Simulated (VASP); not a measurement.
# MnO2 (P-3m1) in VASP: notebook

Aim: see how the results for MnO2 move with the level of theory and the settings. Levels: LDA, PBEsol, PBE-based screened hybrid with 25 % exact exchange, PBEsol-based screened hybrid with 25 % exact exchange. Tasks: single point.

Program: VASP 6.6.1. These are calculated values, not measurements. Logs are shortened: lines on timing, memory, paths and dates and some standing lists are left out, and cuts for length are marked.

## Step 1: The cell of the first run

It takes space group P-3m1 (No. 164, trigonal). Conventional cell: a = 2.837 Å, b = 2.837 Å, c = 4.570 Å, α = 90.00°, β = 90.00°, γ = 120.00°. Within 2.5 Å of Mn (site symmetry -3m) lie 6 O at 1.89 Å. O (site symmetry 3m) has 3 Mn at 1.89 Å and 3 O at 2.50 Å within 2.5 Å.

## Step 2: Single point, LDA, collinear spin, ferromagnetic start

INCAR

```
SYSTEM = MnO2
ALGO = Normal
EDIFF = 1E-6
ENCUT = 700
GGA_COMPAT = .FALSE.
ISIF = 2
ISMEAR = -1
ISPIN = 2
LASPH = .TRUE.
LCHARG = .TRUE.
LELF = .TRUE.
LMAXMIX = 4
LORBIT = 11
LREAL = .FALSE.
LVHAR = .TRUE.
LWAVE = .FALSE.
MAGMOM = 4 0 0
NBANDS = 24
NELM = 200
PREC = Accurate
SIGMA = 0.05
```

KPOINTS

```
k-points
0
G
  11 11 6
  0 0 0
```

POSCAR

```
MnO2
1.0
    2.8374059371      0.0000000000      0.0000000000
   -1.4187029685      2.4572656224      0.0000000000
    0.0000000000      0.0000000000      4.5704914233
Mn O
1 2
Direct
    0.0000000000      0.0000000000      0.5000000000
    0.3333333333      0.6666666667      0.7062925700
    0.6666666667      0.3333333333      0.2937074300
```

Potentials or basis: VASP PAW LDA potentials, release 64 (Mn_sv, O).

Launch:

```sh
cat potpaw_LDA.64/Mn_sv/POTCAR potpaw_LDA.64/O/POTCAR > POTCAR
mpirun -np 1 vasp_std > vasp.out
```

OUTCAR:

```text
SYSTEM = MnO2
   EDIFF = 1E-6
   ENCUT = 700
   ISIF = 2
   ISMEAR = -1
   ISPIN = 2
   LASPH = .TRUE.
   LORBIT = 11
   LREAL = .FALSE.
   NELM = 200
   PREC = Accurate

 ion  position               nearest neighbor table
   1  0.000  0.000  0.500-   2 1.89   3 1.89   2 1.89   3 1.89   3 1.89   2 1.89
   2  0.333  0.667  0.706-   1 1.89   1 1.89   1 1.89
   3  0.667  0.333  0.294-   1 1.89   1 1.89   1 1.89

  LATTYP: Found a hexagonal cell.
 ALAT       =     2.8374059371
 C/A-ratio  =     1.6107992739

  Lattice vectors:

 A1 = (   2.8374059371,   0.0000000000,   0.0000000000)
 A2 = (  -1.4187029685,   2.4572656224,   0.0000000000)
 A3 = (   0.0000000000,   0.0000000000,   4.5704914233)

Analysis of symmetry for initial positions (statically):
=====================================================================
 Subroutine PRICEL returns:
 Original cell was already a primitive cell.

 Routine SETGRP: Setting up the symmetry group for a
 hexagonal supercell.

 Subroutine GETGRP returns: Found 12 space group operations
 (whereof 12 operations were pure point group operations)
 out of a pool of 24 trial point group operations.

The static configuration has the point symmetry D_3d.

Analysis of symmetry for dynamics (positions and initial velocities):
=====================================================================
 Subroutine PRICEL returns:
 Original cell was already a primitive cell.

 Routine SETGRP: Setting up the symmetry group for a
 hexagonal supercell.

 Subroutine GETGRP returns: Found 12 space group operations
 (whereof 12 operations were pure point group operations)
 out of a pool of 24 trial point group operations.

The dynamic configuration has the point symmetry D_3d.

Analysis of structural, dynamic, and magnetic symmetry:
=====================================================================
 Subroutine PRICEL returns:
 Original cell was already a primitive cell.

 Routine SETGRP: Setting up the symmetry group for a
 hexagonal supercell.

 Subroutine GETGRP returns: Found 12 space group operations
 (whereof 12 operations were pure point group operations)
 out of a pool of 24 trial point group operations.

The overall configuration has the point symmetry D_3d.

 Subroutine INISYM returns: Found 12 space group operations
 (whereof 12 operations are pure point group operations),
 and found     1 'primitive' translations

[... 119 lines left out ...]
  Thomas-Fermi vector in A             =   2.653969
   LORBIT       =     11    0 simple, 1 ext, 2 COOP (PROOUT), +10 PAW based schemes
   GGA     = CA    functional components
   LHFCALC =     F    Hartree Fock is set to
   AEXX    =    0.0000 exact exchange contribution
   IVDW    =     0    specifies the selected vdW correction
   LEPSILON=     F    determine dielectric tensor
   LRPA    =     F    only Hartree local field effects (RPA)
 spin polarized calculation
  energy-cutoff  :      700.00
  volume of cell :       31.87
 maximum number of plane-waves:      1356
   NGX = 13   NGY = 13   NGZ = 19

 number of electron      27.0000006 magnetization       2.9969899

 Free energy of the ion-electron system (eV)
  ---------------------------------------------------
  ext. energy  EPLUGINS =         0.00000000
  ---------------------------------------------------
  free energy    TOTEN  =       -26.30247008 eV

  energy without entropy =      -26.30177109  energy(sigma->0) =      -26.30212059

 E-fermi :   4.6998     XC(G=0): -11.5904

 val. band max:        4.5624687128   @ k =   0.0909   0.0000   0.5000
 cond. band min:       4.8117653808   @ k =   0.0000   0.0000   0.5000
 fundamental gap:      0.2492966681
 Fermi energy:         4.6997641154

 spin component 1

 k-point     1 :       0.0000    0.0000    0.0000
  band No.  band energies     occupation
      1     -76.2348      1.00000
      2     -45.3788      1.00000
      3     -45.3788      1.00000
      4     -45.3505      1.00000
      5     -15.2935      1.00000
      6     -12.7951      1.00000
[... 637 lines left out ...]
     23      23.2847      0.00000
     24      25.2408      0.00000

 [... further k-points ...]

 spin component 2

 k-point     1 :       0.0000    0.0000    0.0000
  band No.  band energies     occupation
      1     -73.3306      1.00000
      2     -42.6088      1.00000
      3     -42.6088      1.00000
      4     -42.4565      1.00000
      5     -15.0644      1.00000
      6     -12.6062      1.00000
[... 637 lines left out ...]
     23      23.7406      0.00000
     24      25.8601      0.00000

 [... further k-points ...]

------------------------ aborting loop because EDIFF is reached ----------------------------------------

  FORCE on cell =-STRESS in cart. coord.  units (eV):
  Direction    XX          YY          ZZ          XY          YZ          ZX
  --------------------------------------------------------------------------------------
  -------------------------------------------------------------------------------------
  Total       -1.0959639     -1.0959639     -0.7448203     -0.0000000     -0.0000000     -0.0000000
  in kB      -55.1023814    -55.1023814    -37.4477385     -0.0000000     -0.0000000     -0.0000000
  external PRESSURE =     -49.2175004 kB  Pullay stress =       0.0000000 kB

 VOLUME and BASIS-vectors are now :
 -----------------------------------------------------------------------------
  energy-cutoff  :      700.00
  volume of cell :       31.87
      direct lattice vectors                 reciprocal lattice vectors
     2.837405937  0.000000000  0.000000000     0.352434591  0.203478206  0.000000000
    -1.418702969  2.457265622  0.000000000     0.000000000  0.406956412  0.000000000
     0.000000000  0.000000000  4.570491423     0.000000000  0.000000000  0.218794853

 POSITION                                       TOTAL-FORCE (eV/Angst)
 -----------------------------------------------------------------------------------
      0.00000      0.00000      2.28525        -0.000000     -0.000000      0.000000
     -0.00000      1.63818      3.22810         0.000000      0.000000     -0.240014
      1.41870      0.81909      1.34239         0.000000      0.000000      0.240014
 -----------------------------------------------------------------------------------
    total drift:                               -0.000000      0.000000      0.000000

  FREE ENERGIE OF THE ION-ELECTRON SYSTEM (eV)
  ---------------------------------------------------
  free  energy   TOTEN  =       -26.3024700797 eV

  energy  without entropy=      -26.3017710947  energy(sigma->0) =      -26.30212059

 total charge

# of ion       s       p       d       tot
------------------------------------------
    1        2.212   6.118   4.498  12.828
    2        1.566   3.409   0.000   4.975
    3        1.566   3.409   0.000   4.975
--------------------------------------------------
tot          5.345  12.935   4.498  22.778

 magnetization (x)

# of ion       s       p       d       tot
------------------------------------------
    1        0.021   0.017   2.619   2.657
    2        0.004   0.065   0.000   0.069
    3        0.004   0.065   0.000   0.069
--------------------------------------------------
tot          0.030   0.146   2.619   2.795
```

It took 2.4 min on 1 thread of Intel Xeon Platinum 8259CL at 2.50GHz (Skylake/Cascade Lake), shared host; peak memory 0.25 GiB.

What came out:

| Item | Value |
| --- | --- |
| Free energy | -26.3025 eV |
| Pressure | -4.9 GPa |
| Largest force | 0.240 eV/Å |
| Band gap on the k mesh | 0.25 eV (least direct gap 0.28 eV) |
| Net moment | 3.00 μB per cell |
| Site moments | Mn +2.66; O +0.07 μB |
| Valence electrons inside the program's atomic spheres | Mn 12.83; O 4.97 |

Forces in eV/Å, atoms in the order of the input:
```
Mn   0.000  0.000  0.000
O    0.000  0.000 -0.240
O    0.000  0.000  0.240
```

Stress tensor (GPa, compression positive):
```
-5.51  0.00  0.00
 0.00 -5.51  0.00
 0.00  0.00 -3.74
```

Levels at points of the mesh, in eV from the valence-band top:
Spin up:
| k point | band 13 | band 14 | band 15 | band 16 | band 17 | band 18 |
| --- | --- | --- | --- | --- | --- | --- |
| (0.00, 0.00, 0.00) | -1.78 | -1.53 | -0.36 | 2.69 | 2.69 | 6.82 |
| (0.00, 0.00, 0.50) | -1.82 | -1.82 | -0.03 | 2.75 | 2.75 | 8.81 |
Spin down:
```
           k point  band 10  band 11  band 12  band 13  band 14  band 15
(0.00, 0.00, 0.00)    -1.62    -1.62    -1.31     0.26     0.26     1.97
(0.00, 0.00, 0.50)    -2.76    -1.66    -1.66     0.25     0.25     2.14
```

Caveat: the cell stands under tension; a cell with one magnetic atom can't hold antiferromagnetic order, which such compounds often take. A k mesh can miss the band edges.

## Step 3: Single point, PBEsol, collinear spin, ferromagnetic start

INCAR

```
SYSTEM = MnO2
ALGO     = Normal         ! electronic algorithm
EDIFF    = 1E-6           ! SCF threshold, eV
ENCUT    = 700            ! plane-wave cutoff, eV
GGA      = PS             ! functional
GGA_COMPAT= .False.      
ISIF     = 2              ! what is computed and relaxed
ISMEAR   = -1             ! smearing method
ISPIN    = 2              ! spin polarisation
LASPH    = .True.         ! aspherical terms in the spheres
LCHARG   = .True.         ! write CHGCAR
LELF     = .True.         ! ELF
LMAXMIX  = 4              ! l up to which the mixer works
LORBIT   = 11             ! projections on sites
LREAL    = .False.        ! projectors in reciprocal space
LVHAR    = .True.       
LWAVE    = .False.        ! write WAVECAR
MAGMOM   = 4 0 0          ! initial moments
NBANDS   = 24             ! bands
NELM     = 200            ! most SCF steps
PREC     = Accurate       ! precision mode
SIGMA    = 0.05           ! smearing width, eV
```

KPOINTS

```
k-points
0
Gamma
  11 11 6
  0 0 0
```

POSCAR is that of step 2.

Potentials or basis: VASP PAW PBE potentials, release 64 (Mn_sv, O).

Launch:

```sh
cat potpaw_PBE.64/Mn_sv/POTCAR potpaw_PBE.64/O/POTCAR > POTCAR
mpirun -np 1 vasp_std > vasp.out
```

Wall time 4 min (1 thread of AMD EPYC 7R43 (Zen 3), shared host); peak memory 0.24 GiB.

Results (log left out):

* Free energy: -25.2606 eV
* Pressure: 1.7 GPa
* Largest force: 0.120 eV/Å
* Band gap on the k mesh: 0.64 eV (least direct gap 0.69 eV)
* Net moment: 3.00 μB per cell
* Site moments: Mn +2.71; O +0.05 μB
* Valence electrons inside the program's atomic spheres: Mn 12.81; O 4.99

Forces on the atoms (eV/Å):
```
Mn   0.000  0.000  0.000
O    0.000  0.000  0.120
O    0.000  0.000 -0.120
```

Stress tensor (GPa, compression positive):
```
1.61 0.00 0.00
0.00 1.61 0.00
0.00 0.00 1.94
```

Levels at points of the mesh, in eV from the valence-band top:
Spin up:
```csv
k point,band 13,band 14,band 15,band 16,band 17,band 18
"(0.00, 0.00, 0.00)",-1.59,-1.35,-0.38,2.87,2.87,7.02
"(0.00, 0.00, 0.50)",-1.64,-1.64,-0.05,2.92,2.92,9.07
```
Spin down:
```
           k point  band 9  band 10  band 11  band 12  band 13  band 14  band 15  band 16
(0.00, 0.00, 0.00)   -5.33    -1.49    -1.49    -1.16     0.65     0.65     2.34     4.24
(0.00, 0.00, 0.50)   -4.83    -2.56    -1.54    -1.54     0.64     0.64     2.49     4.29
```

Caveat: the PAW data sets were made with another functional, which shifts forces and pressure a little; a cell with one magnetic atom can't hold antiferromagnetic order, which such compounds often take. A k mesh can miss the band edges.

## Step 4: Single point, PBE-based screened hybrid with 25 % exact exchange, collinear spin, ferromagnetic start

This run uses another cell than the first one, of 10.84 Å³/atom.

POSCAR

```
MnO2
1.0
    2.8565781804      0.0000000000      0.0000000000
   -1.4282890902      2.4738692722      0.0000000000
    0.0000000000      0.0000000000      4.6013740589
Mn O
1 2
Direct
    0.0000000000      0.0000000000      0.5000000000
    0.3333333333      0.6666666667      0.7062925700
    0.6666666667      0.3333333333      0.2937074300
```

INCAR.step1

```
SYSTEM = MnO2
PREC = Accurate ; ENCUT = 520
EDIFF = 1E-5 ; ISMEAR = -1
SIGMA = 0.05 ; LREAL = .FALSE.
LASPH = .TRUE. ; NELM = 150
ALGO = Normal ; ISIF = 2
LWAVE = .TRUE. ; ISPIN = 2
MAGMOM = 4 0 0 ; LORBIT = 11
LMAXMIX = 4 ; GGA = PE
NBANDS = 24 ; KPAR = 2
```

INCAR.step2

```
SYSTEM = MnO2
PREC = Accurate ; ENCUT = 520
EDIFF = 1E-7 ; ISMEAR = -1
SIGMA = 0.05 ; LREAL = .FALSE.
LASPH = .TRUE. ; NELM = 150
ALGO = Normal ; ISIF = 2
LWAVE = .FALSE. ; LCHARG = .TRUE.
ISPIN = 2 ; MAGMOM = 4 0 0
LORBIT = 11 ; LMAXMIX = 4
GGA = PE ; LHFCALC = .TRUE.
AEXX = 0.25 ; HFSCREEN = 0.3
PRECFOCK = Normal ; LVHAR = .TRUE.
ISTART = 1 ; NBANDS = 24
KPAR = 2
```

KPOINTS

```
Automatic mesh
0
G
  6 6 3
  0 0 0
```

Potentials or basis: VASP PAW PBE potentials, release 64 (Mn_pv, O).

Launch:

```sh
cat potpaw_PBE.64/Mn_pv/POTCAR potpaw_PBE.64/O/POTCAR > POTCAR
cp INCAR.step1 INCAR
mpirun -np 2 vasp_std > vasp.out
cp INCAR.step2 INCAR
mpirun -np 2 vasp_std > vasp.out
```

Run time: 44 min. Hardware: 2 MPI ranks of Intel Xeon Platinum 8124M at 3.00GHz (Skylake/Cascade Lake), shared host; peak memory 0.28 GiB.

The run converged. Its results:

```yaml
Free_energy: -30.8093 eV
Pressure: -1.0 GPa
Largest_force: 0.293 eV/Å
Band_gap_on_the_k_mesh: 3.16 eV (least direct gap 3.47 eV)
Net_moment: 3.00 μB per cell
Site_moments: Mn +3.05; O -0.04 μB
Valence_electrons_inside_the_program's_atomic_spheres: Mn 11.68; O 5.04
```

Forces in eV/Å, atoms in the order of the input:
```
Mn   0.000  0.000  0.000
O    0.000  0.000 -0.293
O    0.000  0.000  0.293
```

Stress tensor (GPa, compression positive):
```
-1.15  0.00  0.00
 0.00 -1.15  0.00
 0.00  0.00 -0.80
```

Levels at points of the mesh, in eV from the valence-band top:
Spin up:
```csv
k point,band 10,band 11,band 12,band 13,band 14,band 15,band 16,band 17,band 18,band 19
"(0.00, 0.00, 0.00)",-3.51,-0.95,-0.48,-0.48,-0.31,4.56,4.56,9.28,12.50,17.41
"(0.50, 0.00, 0.00)",-3.11,-2.62,-2.24,-1.73,-1.38,3.72,4.49,13.99,15.15,16.37
```
Spin down:
```csv
k point,band 7,band 8,band 9,band 10,band 11,band 12,band 13,band 14,band 15,band 16
"(0.00, 0.00, 0.00)",-4.58,-4.58,-0.68,-0.68,-0.30,3.48,3.48,5.18,6.54,6.54
"(0.50, 0.00, 0.00)",-3.93,-3.70,-2.51,-2.34,-1.68,3.66,4.35,4.66,6.07,6.58
```

Caveat: the k points lie up to 0.46 Å⁻¹ apart; the PAW data sets were made with another functional, which shifts forces and pressure a little; a cell with one magnetic atom can't hold antiferromagnetic order, which such compounds often take. A k mesh can miss the band edges.

## Step 5: Single point, PBEsol-based screened hybrid with 25 % exact exchange, collinear spin, ferromagnetic start

This run uses another cell than the first one, of 10.84 Å³/atom.

POSCAR is that of step 4.

INCAR.step1

```
ALGO     = Normal         # electronic algorithm
EDIFF    = 1E-5           # SCF threshold, eV
ENCUT    = 520            # plane-wave cutoff, eV
GGA      = PE             # functional
ISIF     = 2              # what is computed and relaxed
ISMEAR   = -1             # smearing method
ISPIN    = 2              # spin polarisation
KPAR     = 2            
LASPH    = T              # aspherical terms in the spheres
LCHARG   = F              # write CHGCAR
LMAXMIX  = 4              # l up to which the mixer works
LORBIT   = 11             # projections on sites
LREAL    = F              # projectors in reciprocal space
LWAVE    = T              # write WAVECAR
MAGMOM   = 4 0 0          # initial moments
NBANDS   = 24             # bands
NELM     = 150            # most SCF steps
PREC     = Accurate       # precision mode
SIGMA    = 0.05           # smearing width, eV
```

INCAR.step2

```
AEXX     = 0.25           # exact-exchange fraction
ALGO     = Normal         # electronic algorithm
EDIFF    = 1E-6           # SCF threshold, eV
ENCUT    = 520            # plane-wave cutoff, eV
GGA      = PS             # functional
HFSCREEN = 0.207          # screening, 1/A
ISIF     = 2              # what is computed and relaxed
ISMEAR   = -1             # smearing method
ISPIN    = 2              # spin polarisation
ISTART   = 1            
KPAR     = 2            
LASPH    = T              # aspherical terms in the spheres
LCHARG   = F              # write CHGCAR
LHFCALC  = T              # exact exchange
LMAXMIX  = 4              # l up to which the mixer works
LORBIT   = 11             # projections on sites
LREAL    = F              # projectors in reciprocal space
LWAVE    = F              # write WAVECAR
MAGMOM   = 4 0 0          # initial moments
NBANDS   = 24             # bands
NELM     = 150            # most SCF steps
PREC     = Accurate       # precision mode
PRECFOCK = Normal       
SIGMA    = 0.05           # smearing width, eV
```

KPOINTS

```
k-points
0
Gamma
  6 6 3
```

Launch:

```sh
cat potpaw_PBE.64/Mn_pv/POTCAR potpaw_PBE.64/O/POTCAR > POTCAR
cp INCAR.step1 INCAR
mpirun -np 2 vasp_std > vasp.out
cp INCAR.step2 INCAR
mpirun -np 2 vasp_std > vasp.out
```

Run time: 33 min. Hardware: 2 MPI ranks of Intel Xeon Platinum 8124M at 3.00GHz (Skylake/Cascade Lake), shared host; peak memory 0.28 GiB.

The run converged. Its results:

```
Free energy                                           : -32.5902 eV
Pressure                                              : -6.2 GPa
Largest force                                         : 0.593 eV/Å
Band gap on the k mesh                                : 3.35 eV (least direct gap 3.67 eV)
Net moment                                            : 3.00 μB per cell
Site moments                                          : Mn +3.05; O -0.05 μB
Valence electrons inside the program's atomic spheres : Mn 11.70; O 5.02
```

Forces in eV/Å, atoms in the order of the input:
```
Mn   0.000  0.000  0.000
O    0.000  0.000 -0.593
O    0.000  0.000  0.593
```

Stress tensor (GPa, compression positive):
```
-7.04  0.00  0.00
 0.00 -7.04  0.00
 0.00  0.00 -4.55
```

Levels at points of the mesh, in eV from the valence-band top:
Spin up:
```tsv
k point	band 11	band 12	band 13	band 14	band 15	band 16	band 17	band 18
(0.00, 0.00, 0.00)	-0.96	-0.50	-0.50	-0.33	4.78	4.78	9.43	12.61
(0.50, 0.00, 0.00)	-2.64	-2.28	-1.77	-1.41	3.94	4.71	14.12	15.27
```
Spin down:
| k point | band 8 | band 9 | band 10 | band 11 | band 12 | band 13 | band 14 | band 15 |
| --- | --- | --- | --- | --- | --- | --- | --- | --- |
| (0.00, 0.00, 0.00) | -4.65 | -0.68 | -0.68 | -0.32 | 3.65 | 3.65 | 5.40 | 6.82 |
| (0.50, 0.00, 0.00) | -3.75 | -2.57 | -2.37 | -1.71 | 3.86 | 4.55 | 4.86 | 6.36 |

Caveat: the k points lie up to 0.46 Å⁻¹ apart; the PAW data sets were made with another functional, which shifts forces and pressure a little; a cell with one magnetic atom can't hold antiferromagnetic order, which such compounds often take.

## Step 6: Overview

| level | potentials or basis | cell | k mesh | cutoff (eV) | grid for exact exchange (PRECFOCK) | share of exact exchange | screening parameter | gap on the mesh (eV) | pressure (GPa) | moment (μB) | largest force (eV/Å) |
| --- | --- | --- | --- | --- | --- | --- | --- | --- | --- | --- | --- |
| LDA | VASP PAW LDA potentials, release 64 (Mn_sv, O) | a = 2.837, b = 2.837, c = 4.570 Å, angles 90.0, 90.0, 120.0°, 3 atoms | 11 × 11 × 6 | 700 | - | - | - | 0.25 | -4.9 | 3.00 | 0.24 |
| PBEsol | VASP PAW PBE potentials, release 64 (Mn_sv, O) | a = 2.837, b = 2.837, c = 4.570 Å, angles 90.0, 90.0, 120.0°, 3 atoms | 11 × 11 × 6 | 700 | - | - | - | 0.64 | 1.7 | 3.00 | 0.12 |
| PBE-based screened hybrid with 25 % exact exchange | VASP PAW PBE potentials, release 64 (Mn_pv, O) | a = 2.857, b = 2.857, c = 4.601 Å, angles 90.0, 90.0, 120.0°, 3 atoms | 6 × 6 × 3 | 520 | Normal | 0.25 | 0.3 1/Å | 3.16 | -1.0 | 3.00 | 0.29 |
| PBEsol-based screened hybrid with 25 % exact exchange | VASP PAW PBE potentials, release 64 (Mn_pv, O) | a = 2.857, b = 2.857, c = 4.601 Å, angles 90.0, 90.0, 120.0°, 3 atoms | 6 × 6 × 3 | 520 | Normal | 0.25 | 0.207 1/Å | 3.35 | -6.2 | 3.00 | 0.59 |

Alike in all rows: task single point; spin collinear, ferromagnetic start; smearing fermi-dirac 0.05 eV.

Caveats: some runs use coarse meshes; a cell with one magnetic atom can't hold antiferromagnetic order, which such compounds often take; the PAW data sets were made with another functional, which shifts forces and pressure a little (at least some runs); the cell stands under tension (at least some runs).

Total energies depend on the potentials used, so only differences within one code and one set of settings carry meaning.
